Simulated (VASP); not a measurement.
# ZnIn14P16 (a cell with a defect) in VASP: single point with PBE

Aim: the single point of ZnIn14P16 (a cell with a defect) with PBE.

All numbers are computed with VASP 6.6.1; they aren't measurements. Logs are shortened: lines on timing, memory, paths and dates and some standing lists are left out, and cuts for length are marked.

### Step 1. The cell of the first run

The cell holds a defect, 31 atoms: a = 10.233 Å, b = 10.233 Å, c = 10.233 Å, α = 109.47°, β = 109.47°, γ = 109.47°.

### Step 2. Single point, PBE

INCAR

```
SYSTEM = ZnIn14P16
PREC = Accurate ; ENCUT = 400
EDIFF = 1E-6 ; ISMEAR = -1
SIGMA = 0.01 ; LREAL = Auto
LASPH = .True. ; NELM = 120
ALGO = Normal ; ISIF = 2
LWAVE = .False. ; LCHARG = .False.
GGA = PE ; NBANDS = 158
NELECT = 278.0 ; GGA_COMPAT = .False.
```

KPOINTS

```
Automatic mesh
0
Gamma
  2 2 2
  0.5 0.5 0.5
```

POSCAR

```
ZnIn14P16
1.0
   -5.9082634700      5.9082634700     -5.9082634700
    5.9082634700      5.9082634700      5.9082634700
    5.9082634700     -5.9082634700     -5.9082634700
Zn In P
1 14 16
Direct
    0.1448555700      0.0728699600      0.2813678300
   -0.0101923800      0.2348263600      0.7260878400
    0.0029104100      0.4862482000      0.5007679000
   -0.0120823800      0.7196267500      0.2391805800
    0.2276002200      0.0012174800      0.7329829800
    0.2480181100      0.4909799600      0.2394495300
    0.2363040900      0.7537012700     -0.0040646700
    0.4935290000      0.0037796100      0.4943087300
    0.5006760300      0.2594267900      0.2474939900
    0.4986477000      0.5073391900     -0.0126568200
    0.5055164700      0.7502647400      0.7565639500
    0.7499684100      0.0044761900      0.2397536500
    0.7352791400      0.2259072900     -0.0176358100
    0.7474084400      0.5241612300      0.7618134900
    0.7584681900      0.7635588700      0.5093511500
   -0.0034975200      0.0057445900      0.7720206600
    0.0159143200      0.2380704300      0.4863029600
   -0.0106761000      0.4741036900      0.2394442300
    0.0051916800      0.7832399500      0.0221983900
    0.2308044900     -0.0129843000      0.4737564500
    0.3223641500      0.3211526700      0.3447904800
    0.2396580100      0.4980934300     -0.0133751400
    0.2471431100      0.7541591400      0.7444895200
    0.4973722200      0.0026018900      0.2431336800
    0.4919622200      0.2494650800     -0.0118815800
    0.4734506500      0.4796508100      0.7225945300
    0.4967091300      0.7547326100      0.4970740200
    0.7674990900     -0.0051307900     -0.0066717800
    0.7476703400      0.2598838000      0.7448610200
    0.7612536400      0.5084313200      0.5052602100
    0.7471341400      0.7493396600      0.2493076600
```

Potentials or basis: VASP PAW PBE potentials, release 64 (Zn, In_d, P).

On the command line:

```sh
> cat potpaw_PBE.64/Zn/POTCAR potpaw_PBE.64/In_d/POTCAR potpaw_PBE.64/P/POTCAR > POTCAR
> mpirun -np 1 vasp_std > vasp.out
```

OUTCAR:

```text
SYSTEM = ZnIn14P16
   PREC = Accurate
   ENCUT = 400
   EDIFF = 1E-6
   ISMEAR = -1
   LREAL = Auto
   LASPH = .True.
   NELM = 120
   ISIF = 2
   GGA = PE
   NELECT = 278.0

 ion  position               nearest neighbor table
   1  0.145  0.073  0.281-  21 2.28  20 2.44  19 2.70   4 3.23
   2  0.990  0.235  0.726-  16 2.56  17 2.56  29 2.64  22 2.64   5 3.94  15 3.94   3 3.99
   3  0.003  0.486  0.501-  17 2.55  30 2.57  23 2.59  18 2.59   2 3.99
   4  0.988  0.720  0.239-  18 2.52  19 2.56  20 2.56  31 2.61   1 3.23  14 4.01
   5  0.228  0.001  0.733-  16 2.54  20 2.62  25 2.62  23 2.64  15 3.92   2 3.94
   6  0.248  0.491  0.239-  21 2.52  22 2.59  18 2.59  27 2.63
   7  0.236  0.754  0.996-  19 2.57  24 2.59  22 2.60  23 2.61
   8  0.494  0.004  0.494-  20 2.57  27 2.57  24 2.58  29 2.60
   9  0.501  0.259  0.247-  21 2.51  25 2.59  24 2.60  30 2.62
  10  0.499  0.507  0.987-  26 2.54  31 2.57  22 2.62  25 2.62  11 3.96  14 3.97
  11  0.506  0.750  0.757-  28 2.54  26 2.56  23 2.62  27 2.64  14 3.91  10 3.96  13 3.98
  12  0.750  0.004  0.240-  28 2.56  17 2.56  24 2.59  31 2.64  13 4.00
  13  0.735  0.226  0.982-  28 2.53  18 2.59  25 2.60  29 2.60  11 3.98  12 4.00
  14  0.747  0.524  0.762-  26 2.55  30 2.63  19 2.65  29 2.65  11 3.91  10 3.97   4 4.01
  15  0.758  0.764  0.509-  16 2.54  31 2.58  30 2.61  27 2.61   5 3.92   2 3.94
  16  0.997  0.006  0.772-   5 2.54  15 2.54   2 2.56
  17  0.016  0.238  0.486-   3 2.55  12 2.56   2 2.56
  18  0.989  0.474  0.239-   4 2.52   3 2.59  13 2.59   6 2.59
  19  0.005  0.783  0.022-   4 2.56   7 2.57  14 2.65   1 2.70
  20  0.231  0.987  0.474-   1 2.44   4 2.56   8 2.57   5 2.62
  21  0.322  0.321  0.345-   1 2.28   9 2.51   6 2.52
  22  0.240  0.498  0.987-   6 2.59   7 2.60  10 2.62   2 2.64
  23  0.247  0.754  0.744-   3 2.59   7 2.61  11 2.62   5 2.64
  24  0.497  0.003  0.243-   8 2.58   7 2.59  12 2.59   9 2.60
  25  0.492  0.249  0.988-   9 2.59  13 2.60  10 2.62   5 2.62
  26  0.473  0.480  0.723-  10 2.54  14 2.55  11 2.56
  27  0.497  0.755  0.497-   8 2.57  15 2.61   6 2.63  11 2.64
  28  0.767  0.995  0.993-  13 2.53  11 2.54  12 2.56
  29  0.748  0.260  0.745-   8 2.60  13 2.60   2 2.64  14 2.65
  30  0.761  0.508  0.505-   3 2.57  15 2.61   9 2.62  14 2.63
  31  0.747  0.749  0.249-  10 2.57  15 2.58   4 2.61  12 2.64

  LATTYP: Found a body centered cubic cell.
 ALAT       =    11.8165269400

  Lattice vectors:

 A1 = (  -5.9082634700,   5.9082634700,  -5.9082634700)
 A2 = (   5.9082634700,   5.9082634700,   5.9082634700)
 A3 = (   5.9082634700,  -5.9082634700,  -5.9082634700)

Analysis of symmetry for initial positions (statically):
=====================================================================
 Subroutine PRICEL returns:
 Original cell was already a primitive cell.

 Routine SETGRP: Setting up the symmetry group for a
 body centered cubic supercell.

 Subroutine GETGRP returns: Found  1 space group operations
 (whereof  1 operations were pure point group operations)
 out of a pool of 48 trial point group operations.

The static configuration has the point symmetry C_1 .

Analysis of symmetry for dynamics (positions and initial velocities):
=====================================================================
 Subroutine PRICEL returns:
 Original cell was already a primitive cell.

 Routine SETGRP: Setting up the symmetry group for a
 body centered cubic supercell.

 Subroutine GETGRP returns: Found  1 space group operations
 (whereof  1 operations were pure point group operations)
 out of a pool of 48 trial point group operations.

The dynamic configuration has the point symmetry C_1 .

 Subroutine INISYM returns: Found  1 space group operations
 (whereof  1 operations are pure point group operations),
 and found     1 'primitive' translations

----------------------------------------------------------------------------------------

                                     Primitive cell

  volume of cell :     824.9727

  direct lattice vectors                    reciprocal lattice vectors
    -5.908263470  5.908263470 -5.908263470     0.000000000  0.084627235 -0.084627235
     5.908263470  5.908263470  5.908263470     0.084627235  0.084627235  0.000000000
     5.908263470 -5.908263470 -5.908263470     0.084627235  0.000000000 -0.084627235

  length of vectors
    10.233412515 10.233412515 10.233412515     0.119680983  0.119680983  0.119680983

  position of ions in fractional coordinates (direct lattice)
     0.144855570  0.072869960  0.281367830
     0.989807620  0.234826360  0.726087840
     0.002910410  0.486248200  0.500767900
     0.987917620  0.719626750  0.239180580
     0.227600220  0.001217480  0.732982980
     0.248018110  0.490979960  0.239449530
[... 23 lines left out ...]
     0.761253640  0.508431320  0.505260210
     0.747134140  0.749339660  0.249307660

  ion indices of the primitive-cell ions
   primitive index   ion index
                 1           1
                 2           2
                 3           3
                 4           4
                 5           5
                 6           6
[... 23 lines left out ...]
                30          30
                31          31

----------------------------------------------------------------------------------------

 KPOINTS: Automatic mesh

Automatic generation of k-mesh.
 Grid dimensions read from file:
 generate k-points for:    2    2    2

 Generating k-lattice:

  Cartesian coordinates                     Fractional coordinates (reciprocal lattice)
     0.000000000  0.042313617 -0.042313617     0.500000000  0.000000000  0.000000000
     0.042313617  0.042313617  0.000000000     0.000000000  0.500000000  0.000000000
     0.042313617  0.000000000 -0.042313617     0.000000000  0.000000000  0.500000000

  Length of vectors
     0.059840492  0.059840492  0.059840492

  Shift w.r.t. Gamma in fractional coordinates (k-lattice)
     0.500000000  0.500000000  0.500000000

 Subroutine IBZKPT returns following result:
 ===========================================

 Found      4 irreducible k-points:

 Following reciprocal coordinates:
            Coordinates               Weight
  0.250000  0.250000  0.250000      2.000000
 -0.250000  0.250000  0.250000      2.000000
  0.250000 -0.250000  0.250000      2.000000
  0.250000  0.250000 -0.250000      2.000000
   k-points           NKPTS =      4   k-points in BZ     NKDIM =      4   number of bands    NBANDS=    158
   number of dos      NEDOS =    301   number of ions     NIONS =     31
   total plane-waves  NPLWV = 343000
   dimension x,y,z NGX =    70 NGY =   70 NGZ =   70
   dimension x,y,z NGXF=   140 NGYF=  140 NGZF=  140
   ions per type =               1  14  16
   NGX,Y,Z   is equivalent  to a cutoff of  11.37, 11.37, 11.37 a.u.
   NGXF,Y,Z  is equivalent  to a cutoff of  22.74, 22.74, 22.74 a.u.
 SYSTEM =  ZnIn14P16
   PREC   = accura    normal or accurate (medium, high low for compatibility)
   ISTART =      0    job   : 0-new  1-cont  2-samecut
   ICHARG =      2    charge: 1-file 2-atom 10-const
   ISPIN  =      1    spin polarized calculation?
   LNONCOLLINEAR =      F non collinear calculations
   LSORBIT =      F    spin-orbit coupling
   LASPH  =      T    aspherical Exc in radial PAW
   ENCUT  =  400.0 eV  29.40 Ry    5.42 a.u.  16.69 16.69 16.69*2*pi/ulx,y,z
   NELM   =    120;   NELMIN=  2; NELMDL= -5     # of ELM steps
   EDIFF  = 0.1E-05   stopping-criterion for ELM
   LREAL  =      T    real-space projection
   EDIFFG = 0.1E-04   stopping-criterion for IOM
   NSW    =      0    number of steps for IOM
   IBRION =     -1    ionic relax: 0-MD 1-quasi-New 2-CG
   NFREE  =      0    steps in history (QN), initial steepest desc. (CG)
   ISIF   =      2    stress and relaxation
   ISYM   =      2    0-nonsym 1-usesym 2-fastsym
   POTIM  = 0.5000    time-step for ionic-motion
   TEBEG  =    0.0;   TEEND  =   0.0 temperature during run
   PSTRESS=    0.0 pullay stress
   NELECT =     278.0000    total number of electrons
   NUPDOWN=      -1.0000    fix difference up-down
   EMIN   =  10.00;   EMAX   =-10.00  energy-range for DOS
   EFERMI =   0.00;   METHOD = LEGACY
   ISMEAR =    -1;   SIGMA  =   0.01  broadening in eV -4-tet -1-fermi 0-gaus
   EFERMI_NEDOS =   21; number of points for ismear=-14 and -15
   IALGO  =     38    algorithm
   IMIX   =      4    mixing-type and parameters
     AMIX     =   0.40;   BMIX     =  1.00
     AMIX_MAG =   1.60;   BMIX_MAG =  1.00
  volume/ion in A,a.u.               =      26.61       179.59
  Fermi-wavevector in a.u.,A,eV,Ry     =   1.139226  2.152825 17.658131  1.297836
  Thomas-Fermi vector in A             =   2.275930
   LORBIT       =      0    0 simple, 1 ext, 2 COOP (PROOUT), +10 PAW based schemes
   GGA     = PE    functional components
   LHFCALC =     F    Hartree Fock is set to
   AEXX    =    0.0000 exact exchange contribution
   IVDW    =     0    specifies the selected vdW correction
   LEPSILON=     F    determine dielectric tensor
   LRPA    =     F    only Hartree local field effects (RPA)
 non-spin polarized calculation
  energy-cutoff  :      400.00
  volume of cell :      824.97
 maximum number of plane-waves:     15043
 NGX is ok and might be reduce to    70
   NGX = 33   NGY = 33   NGZ = 33

 number of electron     277.9999997 magnetization

 Free energy of the ion-electron system (eV)
  ---------------------------------------------------
  ext. energy  EPLUGINS =         0.00000000
  ---------------------------------------------------
  free energy    TOTEN  =      -106.79456557 eV

  energy without entropy =     -106.79456557  energy(sigma->0) =     -106.79456557

 E-fermi :   4.9075     XC(G=0):  -9.1201

 val. band max:        4.6335475331   @ k =   0.2500   0.2500   0.2500
 cond. band min:       5.8032572579   @ k =   0.2500   0.2500   0.2500
 fundamental gap:      1.1697097248
 Fermi energy:         4.9074614177

 k-point     1 :       0.2500    0.2500    0.2500
  band No.  band energies     occupation
      1     -10.0738      2.00000
      2     -10.0432      2.00000
      3     -10.0383      2.00000
      4     -10.0303      2.00000
      5     -10.0236      2.00000
      6     -10.0144      2.00000
[... 143 lines left out ...]
    150       6.9150      0.00000
    151       6.9619      0.00000

 k-point     2 :      -0.2500    0.2500    0.2500
  band No.  band energies     occupation
      1     -10.0751      2.00000
      2     -10.0421      2.00000
      3     -10.0401      2.00000
      4     -10.0352      2.00000
      5     -10.0178      2.00000
      6     -10.0138      2.00000
[... 143 lines left out ...]
    150       7.2239      0.00000
    151       7.3079      0.00000

 k-point     3 :       0.2500   -0.2500    0.2500
  band No.  band energies     occupation
      1     -10.0750      2.00000
      2     -10.0423      2.00000
      3     -10.0394      2.00000
      4     -10.0358      2.00000
      5     -10.0180      2.00000
      6     -10.0142      2.00000
[... 143 lines left out ...]
    150       7.2624      0.00000
    151       7.3071      0.00000

 k-point     4 :       0.2500    0.2500   -0.2500
  band No.  band energies     occupation
      1     -10.0750      2.00000
      2     -10.0432      2.00000
      3     -10.0402      2.00000
      4     -10.0322      2.00000
      5     -10.0216      2.00000
      6     -10.0130      2.00000
[... 143 lines left out ...]
    150       7.2811      0.00000
    151       7.3612      0.00000
 [bands above 151 left out]

------------------------ aborting loop because EDIFF is reached ----------------------------------------

  FORCE on cell =-STRESS in cart. coord.  units (eV):
  Direction    XX          YY          ZZ          XY          YZ          ZX
  --------------------------------------------------------------------------------------
  -------------------------------------------------------------------------------------
  Total       33.0987473     38.3879489     35.6215737     -0.2246683     -0.7278756      0.8021816
  in kB       64.2809944     74.5531396     69.1805693     -0.4363277     -1.4136053      1.5579149
  external PRESSURE =      69.3382344 kB  Pullay stress =       0.0000000 kB

 VOLUME and BASIS-vectors are now :
 -----------------------------------------------------------------------------
  energy-cutoff  :      400.00
  volume of cell :      824.97
      direct lattice vectors                 reciprocal lattice vectors
    -5.908263470  5.908263470 -5.908263470     0.000000000  0.084627235 -0.084627235
     5.908263470  5.908263470  5.908263470     0.084627235  0.084627235  0.000000000
     5.908263470 -5.908263470 -5.908263470     0.084627235  0.000000000 -0.084627235

 POSITION                                       TOTAL-FORCE (eV/Angst)
 -----------------------------------------------------------------------------------
      1.23709     -0.37602     -2.08771         0.015953      0.007206      0.101213
     -0.17071      2.94554     -8.75055        -0.009817     -0.006615     -0.005060
      5.81436     -0.06859     -0.10298        -0.000674      0.002890     -0.020455
     -0.17199      8.67548     -2.99828        -0.018345     -0.046071      0.001617
      2.99313     -2.97874     -5.66819        -0.009071     -0.000843      0.023806
      2.85021      2.95146      0.02075        -0.040013     -0.018539      0.009887
[... 23 lines left out ...]
      1.49147      4.51642     -4.47895        -0.009005      0.006258     -0.005921
      1.48601      7.36859     -1.45994         0.011699      0.023083      0.002535
 -----------------------------------------------------------------------------------
    total drift:                               -0.000006     -0.000981     -0.002762

  FREE ENERGIE OF THE ION-ELECTRON SYSTEM (eV)
  ---------------------------------------------------
  free  energy   TOTEN  =      -106.7945655703 eV

  energy  without entropy=     -106.7945655703  energy(sigma->0) =     -106.79456557
```

It took 25 min on 1 thread of Intel Xeon 8259CL, shared host; peak memory 0.81 GiB.

What came out:

| Quantity | Value |
| --- | --- |
| Free energy | -106.7946 eV |
| Largest force | 0.210 eV/Å |

Forces on the atoms (eV/Å):
```
Zn   0.016  0.007  0.101
In  -0.010 -0.007 -0.005
In  -0.001  0.003 -0.020
In  -0.018 -0.046  0.002
In  -0.009 -0.001  0.024
In  -0.040 -0.019  0.010
In  -0.007 -0.012  0.005
In   0.015  0.005  0.006
In  -0.011  0.013  0.012
In  -0.016  0.009  0.009
In  -0.019 -0.018  0.000
In  -0.004 -0.017  0.021
In   0.002 -0.011  0.021
In   0.029 -0.003 -0.003
In   0.003 -0.006 -0.008
P    0.074 -0.028 -0.070
P    0.007  0.021 -0.052
P    0.022  0.021  0.005
P   -0.005  0.050  0.094
P    0.124  0.009 -0.071
P   -0.102 -0.084  0.164
P   -0.021 -0.005 -0.030
P    0.021  0.038 -0.009
P   -0.017  0.028 -0.019
P   -0.008  0.019 -0.014
P    0.008 -0.059 -0.013
P   -0.009 -0.014 -0.036
P   -0.035  0.041 -0.083
P    0.009  0.032 -0.035
P   -0.009  0.006 -0.006
P    0.012  0.023  0.003
```

Caveat: the cell carries a net charge on a neutralising background, which shifts energy and pressure; the cell is charged against a uniform background, so pressure and absolute levels hang on convention; spin-orbit coupling is left out, which moves the levels of the heavy elements.
